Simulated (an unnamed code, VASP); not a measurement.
## One calculation of Y, two programs

The input INCAR:

```
  ALGO = Normal
  EDIFF = 1E-7
  ENCUT = 520
  GGA = PS
  ISIF = 2
  ISMEAR = 0
  LASPH = True
  LCHARG = True
  LELF = True
  LREAL = False
  LVHAR = True
  LWAVE = False
  NBANDS = 12
  NELM = 80
  PREC = Accurate
  SIGMA = 0.15
```

Contents of KPOINTS:

```
k-points
0
Gamma
  16 16 16
```

Contents of POSCAR:

```
Y
1.0
    0.0000000000      2.3607500000      2.4850000000
    2.3607500000      0.0000000000      2.4850000000
    2.3607500000      2.3607500000      0.0000000000
Y
1
Direct
    0.0000000000      0.0000000000      0.0000000000
```

Input for the unnamed code:

```yaml
crystal:
  lattice:
    - [0.0, 2.36075, 2.485]
    - [2.36075, 0.0, 2.485]
    - [2.36075, 2.36075, 0.0]
  atoms:
    - { symbol: "Y", position: [0.0, 0.0, 0.0] }
basis:
  ecutwfc: 420
kpoints:
  mp_grid: { grid: [16, 16, 16] }
hamiltonian:
  xc: pbesol
scf:
  occupations: { method: gaussian, width: 0.15 }
output:
  forces: true
  stress: true
  eigenvalues: true
```

Change from the starting cell: strain -0.050 along x and y, +0.000 along z, atoms carried along.

Alike in both runs: task single point; functional PBEsol; k mesh 16 × 16 × 16; occupations gaussian, width 0.15 eV; no spin polarisation.

|  | VASP | unnamed code |
| --- | --- | --- |
| version | VASP 6.6.1 | unnamed code |
| potentials or method | VASP PAW PBE potentials, release 64 (Y_sv) | scalar-relativistic, plane waves, PAW |
| plane-wave cutoff (eV) | 520 | 420 |
| valence electrons in the cell | 11 | 11 |

```csv
,VASP,unnamed code,unnamed code less VASP
gap on the k mesh at the Fermi level (eV),none,none,-
pressure (GPa),5.1,5.3,+0.19
"traceless stress, the component that is largest in VASP (GPa)",-1.22,-1.21,+0.018
```

VASP's potentials were made for PBE, not for PBEsol. A gap of «none» marks a metal or a gap that the smearing closes. With one functional, cell and mesh, what is left measures potentials, basis and numerics.

How long it took:

|  | unnamed code | VASP |
| --- | --- | --- |
| wall time | 5.3 s | not given |
| run on | 1 thread | 1 core |
| processor | Arm Neoverse V1 | Intel Xeon 8259CL |
| launch command | `dft run input.yaml --threads 1 --pin off --max-ram 2560MiB --backend cpu --events-out ev --progress --plain --runs-dir out` | `mpirun -np 1 vasp_std > vasp.out` |

Each run was timed once on a shared host, so it is rough. A run may also have computed things that aren't shown. The unnamed code was a development build.
